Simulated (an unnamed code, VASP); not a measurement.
# SrAgI3 in VASP and in the unnamed code

The input INCAR:

```
SYSTEM = SrAgI3
ALGO = Normal ; EDIFF = 1E-7
EDIFFG = -0.04 ; ENCUT = 600
GGA = PE ; IBRION = 2
ISIF = 3 ; ISMEAR = 0
LASPH = .True. ; LCHARG = .False.
LREAL = .False. ; LWAVE = .False.
NELM = 80 ; NSW = 90
PREC = Accurate ; SIGMA = 0.1
```

File KPOINTS:

```
k-points
0
Gamma
  6 6 2
  0 0 0
```

POSCAR

```
SrAgI3
1.0
    5.7346691300      0.0000000000      0.0000000000
   -2.8673345700      4.9663691500      0.0000000000
    0.0000000000      0.0000000000      8.0143005000
Sr Ag I
1 1 3
Direct
    0.0000000000      0.0000000000      0.5000000000
    0.0000000000      0.0000000000      0.0000000000
    0.5000000000      0.0000000000      0.5000000000
    0.0000000000      0.5000000000      0.5000000000
    0.5000000000      0.5000000000      0.5000000000
```

Input for the unnamed code:

```yaml
crystal:
  lattice:
    - [5.73466913, 0.0, 0.0]
    - [-2.86733457, 4.96636915, 0.0]
    - [0.0, 0.0, 8.0143005]
  atoms:
    - { symbol: Sr, position: [0.0, 0.0, 0.5] }
    - { symbol: Ag, position: [0.0, 0.0, 0.0] }
    - { symbol: I, position: [0.5, 0.0, 0.5] }
    - { symbol: I, position: [0.0, 0.5, 0.5] }
    - { symbol: I, position: [0.5, 0.5, 0.5] }
basis:
  ecutwfc: 420
kpoints:
  mp_grid: { grid: [6, 6, 2] }
hamiltonian:
  xc: pbe
scf:
  occupations: { method: gaussian, width: 0.1 }
  lower_state_search: "off"
output:
  forces: true
  stress: true
  eigenvalues: true
relax:
  adjacent_minimum: "off"
  f_tol: 0.04
  max_steps: 70
  cell: { stress_tol: 0.4 }
```

Alike in both runs: task relaxation of cell and atoms; functional PBE; k mesh 6 × 6 × 2; occupations gaussian, width 0.1 eV; no spin polarisation.

|  | VASP | unnamed code |
| --- | --- | --- |
| version | VASP 6.6.1 | unnamed code |
| potentials or method | VASP PAW PBE potentials, release 64 (Sr_sv, Ag, I) | scalar-relativistic, plane waves, PAW |
| plane-wave cutoff (eV) | 600 | 420 |
| valence electrons in the cell | 42 | 80 |

The unnamed code gave:

| Item | Value |
| --- | --- |
| gap on the k mesh at the Fermi level, each at its own relaxed structure (eV) | none |
| relaxed volume (Å³/atom) | 54.00 |
| relaxed length of the cell vector where the two differ most in proportion (Å) | 6.447 |

Q: Which values does VASP return?

A: gap on the k mesh at the Fermi level, each at its own relaxed structure (eV): none; relaxed volume (Å³/atom): 55.09; relaxed length of the cell vector where the two differ most in proportion (Å): 6.508.

A gap of «none» marks a metal or a gap that the smearing closes. VASP's potentials hold 42 valence electrons a cell and the unnamed code's 80, so a difference there can come from the potentials and not from the codes.

The k mesh is coarse, so the values compare programs but aren't converged. Neither program's run includes spin-orbit coupling. Noted on VASP's run: the volume moved by over 15 %.

Run times:

|  | VASP | unnamed code |
| --- | --- | --- |
| wall time | not given | 160 s |
| run on | 1 core | 1 thread |
| processor | Intel Xeon 6975P-C (Granite Rapids) | Intel Xeon Platinum 8259CL (Skylake/Cascade Lake) |
| launch command | `mpirun -np 1 vasp_std > vasp.out` | `dft run input.yaml --threads 1 --pin off --max-ram 2560MiB --backend cpu --events-out ev --progress --plain --runs-dir out` |

Each run was timed once on a host shared with other jobs, which can slow it. The unnamed code's time covers its whole relaxation, of 11 steps. The unnamed code was a development build.
